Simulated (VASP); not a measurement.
Here is a VASP 6.6.1 calculation.

File INCAR:

```
SYSTEM = Pt
ALGO = Normal
EDIFF = 1E-6
ENCUT = 500
GGA = PE
GGA_COMPAT = .FALSE.
ISIF = 2
ISMEAR = 0
LASPH = .TRUE.
LCHARG = .FALSE.
LREAL = .FALSE.
LWAVE = .FALSE.
NBANDS = 11
NELM = 120
PREC = Accurate
SIGMA = 0.1
```

The input KPOINTS:

```
k-points
0
G
  8 8 8
  0 0 0
```

Contents of POSCAR:

```
Pt
1.0
    0.0000000000      1.9834730198      1.9834730198
    1.9834730198      0.0000000000      1.9834730198
    1.9834730198      1.9834730198      0.0000000000
Pt
1
Direct
    0.0000000000      0.0000000000      0.0000000000
```

Potentials or basis: VASP PAW PBE potentials, release 64 (Pt).

The run is started by

```console
$ cat potpaw_PBE.64/Pt/POTCAR > POTCAR
$ mpirun -np 1 vasp_std > vasp.out
```

Question: Predict the band gap on the k mesh.

Answer: Zero (bands 5 and 6 overlap by 2.10 eV).

Question: What does it give for the pressure?

Answer: -0.6 GPa.

Caveat: spin-orbit coupling is left out, which moves the levels of the heavy elements.

The PBE single point behind this needed 4.1 s on one MPI rank of Intel Xeon 8481C. The host was shared, so the time is rough.
